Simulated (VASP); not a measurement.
Here is a VASP 6.6.1 calculation.

The input POSCAR:

```
AlGaN2
1.0
    3.1629486930     -0.1122600190     -0.1642377027
   -1.6786943747      2.7093685593      0.1068593570
   -0.2661452759      0.0462939076      5.1039232982
Al Ga N
1 1 2
Direct
    0.0010928149      0.0575396458      0.9925407052
    0.6973140410      0.2848083084      0.5124772694
    0.6839773977      0.3672275062      0.1289650979
   -0.0490509203     -0.0429087936      0.6024169375
```

INCAR.step1

```
  PREC = Accurate
  ENCUT = 660
  ISMEAR = 0
  SIGMA = 0.05
  LREAL = False
  LASPH = True
  NELM = 120
  NBANDS = 21
  GGA = PE
  ALGO = Normal
  EDIFF = 1E-5
  LWAVE = True
  LCHARG = False
  GGA_COMPAT = False
```

The input INCAR.step2:

```
  PREC = Accurate
  ENCUT = 660
  EDIFF = 1E-6
  ISMEAR = 0
  SIGMA = 0.05
  LREAL = False
  LASPH = True
  NELM = 120
  ALGO = Normal
  ISIF = 2
  LWAVE = False
  LCHARG = False
  METAGGA = R2SCAN
  LMIXTAU = True
  NBANDS = 21
  ISTART = 1
  GGA_COMPAT = False
```

File KPOINTS:

```
regular mesh
0
Gamma
  12 12 6
```

Potentials or basis: VASP PAW PBE potentials, release 64 (Al, Ga_d, N).

Command:

```sh
$ cat potpaw_PBE.64/Al/POTCAR potpaw_PBE.64/Ga_d/POTCAR potpaw_PBE.64/N/POTCAR > POTCAR
$ cp INCAR.step1 INCAR
$ mpirun -np 1 vasp_std > vasp.out
$ cp INCAR.step2 INCAR
$ mpirun -np 1 vasp_std > vasp.out
```

Problem. What does it give for the largest force?

Solution. 7.530 eV/Å.

Problem. Estimate the band gap on the k mesh.

Solution. 2.62 eV.

Forces on the atoms (eV/Å):
```
Al   0.592 -1.209  1.229
Ga  -6.160  3.169 -2.951
N    0.056  0.216 -2.123
N    5.512 -2.176  3.845
```

Caveat: the cell differs from its parent crystal (atoms moved at random and the cell strained at random); the PAW data sets were made with another functional, which shifts forces and pressure a little. A k mesh can miss the band edges.

Time and hardware: the r2SCAN single point behind this (4 atoms in its input) took 48 min (wall time) on one MPI rank of Intel Xeon 8259CL. The host was shared with other jobs, which can slow a run.
